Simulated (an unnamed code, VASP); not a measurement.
# Two plane-wave programs on Pd

```
Pd
1.0
     2.78367    0.00000    0.00000
    -1.39183    2.41072    0.00000
     0.00000    0.00000    4.62889
Pd
2
Direct
  0.66667 0.33333 0.75000
  0.33333 0.66667 0.25000
```

Alike in both runs: task single point; functional PBE; k mesh 14 × 14 × 7; occupations fermi-dirac, width 0.05 eV; collinear spin; Hubbard terms Pd d U = 8.0 eV.

```csv
,VASP,unnamed code
version,VASP 6.6.1,unnamed code
potentials or method,"VASP PAW PBE potentials, release 64 (Pd_sv_GW)","PAW with the unnamed code's default frozen-core files, scalar-relativistic"
plane-wave cutoff (eV),630,420
valence electrons in the cell,36,36
```

```tsv
	VASP	unnamed code	unnamed code less VASP
pressure (GPa)	-0.6	5.4	+6.01
traceless stress, the component that is largest in VASP (GPa)	4.76	-1.05	-5.805
rms of the force components (eV/Å)	0.000	0.020	+0.0198
net moment per atom (μB)	0.48	0.20	-0.276
size of the moment on the site where the two differ most (μB)	0.56	0.06	-0.500
```

The net moments are unlike, so the other rows may belong to different states. Site moments also hang on the region over which each program counts them. The programs project onto different local orbitals, so the same U acts differently, and such runs can settle in different states. Atom by atom the forces differ by 0.020 eV/Å (rms over components). The unnamed code's warnings: filled band counts differ across k points.

Run times:

- unnamed code: 8.2 min of wall time on 1 thread of an Arm Neoverse V1, started by `dft run input.yaml --threads 1 --pin off --max-ram 3072MiB --backend cpu --events-out ev --progress --plain --runs-dir out`.

Each run was timed once on a host shared with other jobs, which can slow it. A run may also have computed things that aren't shown. The unnamed code was a development build.
